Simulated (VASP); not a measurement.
Runs of VASP 6.6.1 on Rh. The structure is that of space group Fm-3m (No. 225), or close to it. The cells are those of the table. 

| cell | further INCAR settings | gap on the mesh (eV) | pressure (GPa) |
| --- | --- | --- | --- |
| a = 2.681, b = 2.681, c = 3.853 Å, 2 atoms | ALGO = Fast; EDIFF = 1e-06; NBANDS = 22 | none | 3.8 |
| a = 2.654, b = 2.654, c = 3.899 Å, 2 atoms | ALGO = Fast; EDIFF = 1e-07; NBANDS = 22 | none | 6.4 |
| a = 2.627, b = 2.627, c = 3.899 Å, 2 atoms | ALGO = Fast; EDIFF = 1e-06; NBANDS = 22 | none | (a) |
| a = 2.654, b = 2.654, c = 3.876 Å, 2 atoms | ALGO = Fast; EDIFF = 1e-06; NBANDS = 22 | none | (b) |
| a = 2.627, b = 2.627, c = 3.935 Å, 2 atoms | ALGO = Fast; EDIFF = 1e-07; NBANDS = 22 | none | 10.2 |

Alike in all rows: task single point; level PBE; potentials or basis VASP PAW PBE potentials, release 64 (Rh_pv); no spin polarisation; k mesh 20 × 20 × 14; cutoff (eV) 520; smearing gaussian 0.1 eV.

Problem. Fill in the values left out.

Solution. (a) 12.8; (b) 8.1.

Caveats: the cell stands under pressure (at least some runs); the stress differs along the axes, from 0 to 10 GPa (at least some runs); the stress differs along the axes, from 4 to 17 GPa (at least some runs); the stress differs along the axes, from 3 to 11 GPa (at least some runs); the stress differs along the axes, from 0 to 15 GPa (at least some runs).

A k mesh can miss the band edges, and the runs leave out spin-orbit coupling on Rh.

A gap of «none» marks levels without a gap at the run's occupations.

Cost: 5 timed runs behind this (PBE single point; inputs of 2 atoms) took 3 to 4.8 min of wall time each (median 3.7 min), on one MPI rank of Intel Xeon Platinum 8259CL (Skylake/Cascade Lake). Launch command: `mpirun -np 1 vasp_std > vasp.out`. The hosts were shared, so the times are rough.
